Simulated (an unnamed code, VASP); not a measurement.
**Two plane-wave programs on Hf6Pt**

```
CELL_PARAMETERS angstrom
-3.24381 3.24381 3.24381
3.24381 -3.24381 3.24381
3.24381 3.24381 -3.24381
ATOMIC_POSITIONS crystal
Hf 0.72563 0.72563 0.00000
Hf 0.27437 0.27437 0.00000
Hf 0.00000 0.27437 0.27437
Hf 0.00000 0.72563 0.72563
Hf 0.72563 0.00000 0.72563
Hf 0.27437 0.00000 0.27437
Pt 0.00000 0.00000 0.00000
```

Change from the starting cell: species swapped into the SF6 type (Im-3m, No. 229).

Alike in both runs: task relaxation of cell and atoms; functional PBE; k mesh 4 × 4 × 4; occupations gaussian, width 0.1 eV; no spin polarisation.

|  | VASP | unnamed code |
| --- | --- | --- |
| version | VASP 6.6.1 | unnamed code |
| potentials or method | VASP PAW PBE potentials, release 64 (Hf_pv, Pt), cutoff 600 eV | scalar-relativistic, plane waves, PAW |
| valence electrons in the cell | 70 | 174 |

|  | VASP | unnamed code | unnamed code less VASP |
| --- | --- | --- | --- |
| gap on the k mesh at the Fermi level, each at its own relaxed structure (eV) | none | none | - |
| relaxed volume (Å³/atom) | 29.24 | 29.39 | +0.155 |
| relaxed length of the cell vector where the two differ most in proportion (Å) | 6.430 | 6.441 | +0.0113 |

A gap of «none» marks a metal or a gap that the smearing closes. VASP's potentials hold 70 valence electrons a cell and the unnamed code's 174, so a difference there can come from the potentials and not from the codes.

Neither program's run includes spin-orbit coupling. Noted on VASP's run: the volume moved by over 15 %.

How long it took:

- unnamed code: 195 s of wall time on 1 thread of an Intel Xeon at 2.5 GHz (Skylake/Cascade Lake), started by `dft run input.yaml --threads 1 --pin off --max-ram 2560MiB --backend cpu --events-out ev --progress --plain --runs-dir out`.

Each run was timed once on a shared host, so it is rough. The unnamed code's time covers its whole relaxation, of 10 steps. The unnamed code was a development build. These times show the scale of the cost.
